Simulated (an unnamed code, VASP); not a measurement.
One calculation of SiTe4H, two programs

The input INCAR:

```
PREC = Accurate ; ENCUT = 600
EDIFF = 1E-6 ; ISMEAR = 0
SIGMA = 0.1 ; LREAL = False
LASPH = True ; NELM = 80
ALGO = Normal ; ISIF = 3
LWAVE = False ; LCHARG = False
GGA = PE ; IBRION = 2
NSW = 100 ; EDIFFG = -0.01
```

KPOINTS

```
Automatic mesh
0
Gamma
  6 6 12
```

File POSCAR:

```
SiTe4H
1.0
    7.6211353838      0.0000000000      0.0000000000
    0.0000000000      7.6211353838      0.0000000000
    0.0000000000      0.0000000000      3.0941172548
Si Te H
1 4 1
Direct
    0.0000000000      0.0000000000      0.0000000000
    0.1859158958      0.5000000000      0.5000000000
    0.8140841042      0.5000000000      0.5000000000
    0.5000000000      0.8140841042      0.5000000000
    0.5000000000      0.1859158958      0.5000000000
    0.5000000000      0.5000000000      0.5000000000
```

Input for the unnamed code:

```yaml
crystal:
  lattice:
    - [7.6211353838, 0.0, 0.0]
    - [0.0, 7.6211353838, 0.0]
    - [0.0, 0.0, 3.0941172548]
  atoms:
    - { symbol: Si, position: [0.0, 0.0, 0.0] }
    - { symbol: Te, position: [0.1859158958, 0.5, 0.5] }
    - { symbol: Te, position: [0.8140841042, 0.5, 0.5] }
    - { symbol: Te, position: [0.5, 0.8140841042, 0.5] }
    - { symbol: Te, position: [0.5, 0.1859158958, 0.5] }
    - { symbol: H, position: [0.5, 0.5, 0.5] }
basis:
  ecutwfc: 420
kpoints:
  mp_grid: { grid: [6, 6, 12] }
hamiltonian:
  xc: pbe
scf:
  occupations: { method: gaussian, width: 0.1 }
output:
  forces: true
  stress: true
  eigenvalues: true
  write_density: true
  write_potential: true
  elf: true
  volumetric_format: npy
relax:
  adjacent_minimum: "off"
  f_tol: 0.01
  max_steps: 80
  cell: { stress_tol: 0.05 }
```

Alike in both runs: task relaxation of cell and atoms; functional PBE; k mesh 6 × 6 × 12; occupations gaussian, width 0.1 eV; no spin polarisation.

|  | VASP | unnamed code |
| --- | --- | --- |
| version | VASP 6.6.1 | unnamed code |
| potentials or method | VASP PAW PBE potentials, release 64 (Si, Te, H) | scalar-relativistic, plane waves, PAW |
| plane-wave cutoff (eV) | 600 | 420 |
| valence electrons in the cell | 29 | 69 |

|  | VASP | unnamed code | unnamed code less VASP |
| --- | --- | --- | --- |
| gap on the k mesh at the Fermi level, each at its own relaxed structure (eV) | none | none | - |
| relaxed volume (Å³/atom) | 29.63 | 29.60 | -0.029 |
| relaxed length of the cell vector where the two differ most in proportion (Å) | 3.043 | 3.046 | +0.0036 |

A gap of «none» marks a metal or a gap that the smearing closes. VASP's potentials hold 29 valence electrons a cell and the unnamed code's 69, so a difference there can come from the potentials and not from the codes.

Neither program's run includes spin-orbit coupling.

Time and hardware:

|  | unnamed code | VASP |
| --- | --- | --- |
| wall time | 234 s | not given |
| run on | 1 thread | 1 core |
| processor | Intel Xeon at 2.7 GHz | AMD EPYC 9R45 (Zen 5) |
| launch command | `dft run input.yaml --threads 1 --pin off --max-ram 2560MiB --backend cpu --events-out ev --progress --plain --runs-dir out` | `mpirun -np 1 vasp_std > vasp.out` |

Each time is that of a single run on a host shared with other jobs, which can slow it. The unnamed code's time covers its whole relaxation, of 5 steps. The unnamed code was a development build.
